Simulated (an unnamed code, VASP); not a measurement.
**CaB2H8 in VASP and in the unnamed code**

```
Ca B H
1.0
     0.00000    6.55403    4.35343
     3.84074    0.00000    4.35343
     3.84074    6.55403    0.00000
Ca B H
2 4 16
Direct
  0.74245 0.74245 0.75755
  0.49245 0.49245 0.50755
  0.52974 0.95732 0.52819
  0.95732 0.52974 0.98475
  0.26525 0.72181 0.29268
  0.72181 0.26525 0.72026
  0.70277 0.76406 0.47052
  0.76406 0.70277 0.06265
  0.18735 0.77948 0.48594
  0.77948 0.18735 0.54723
  0.41094 0.02288 0.73687
  0.02288 0.41094 0.82931
  0.42069 0.51313 0.22712
  0.51313 0.42069 0.83906
  0.63351 0.11453 0.35378
  0.11453 0.63351 0.89819
  0.35181 0.89622 0.13547
  0.89622 0.35181 0.61649
  0.38079 0.92682 0.53484
  0.92682 0.38079 0.15755
  0.09245 0.71516 0.32319
  0.71516 0.09245 0.86921
```

Alike in both runs: task electric field gradients; functional r2SCAN; k mesh 5 × 5 × 5; occupations fermi-dirac, width 0.02 eV; no spin polarisation.

|  | VASP | unnamed code |
| --- | --- | --- |
| version | VASP 6.6.1 | unnamed code |
| potentials or method | VASP PAW PBE potentials, release 64 (Ca_sv, B, H) | plane-wave PAW, scalar-relativistic |
| plane-wave cutoff (eV) | 520 | 500 |
| valence electrons in the cell | 48 | 48 |

VASP gave:

```
gap on the k mesh at the Fermi level (eV)                     : 5.57
pressure (GPa)                                                : -1.3
traceless stress, the component that is largest in VASP (GPa) : -0.45
rms of the force components (eV/Å)                            : 0.086
size of Vzz on the site where it differs most (V/Å²)          : 2.5
```

Q: Which values does the unnamed code return?

A: gap on the k mesh at the Fermi level (eV): 5.57; pressure (GPa): -1.3; traceless stress, the component that is largest in VASP (GPa): -0.43; rms of the force components (eV/Å): 0.091; size of Vzz on the site where it differs most (V/Å²): 2.2.

VASP's potentials were made for PBE, not for r2SCAN. Atom by atom the forces differ by 0.009 eV/Å (rms over components).

How long it took:

|  | VASP | unnamed code |
| --- | --- | --- |
| wall time | not given | 53 s |
| run on | 1 core | 1 thread |
| processor | Intel Xeon 6975P-C (Granite Rapids) | Intel Xeon Platinum 8488C (Sapphire Rapids) |
| launch command | `mpirun -np 1 vasp_std > vasp.out` | `dft run input.yaml --threads 1 --pin off --max-ram 2560MiB --backend cpu --events-out ev --progress --plain --runs-dir out` |

Each time is that of a single run on a host shared with other jobs, which can slow it. A run may also have computed things that aren't shown. The unnamed code was a development build.
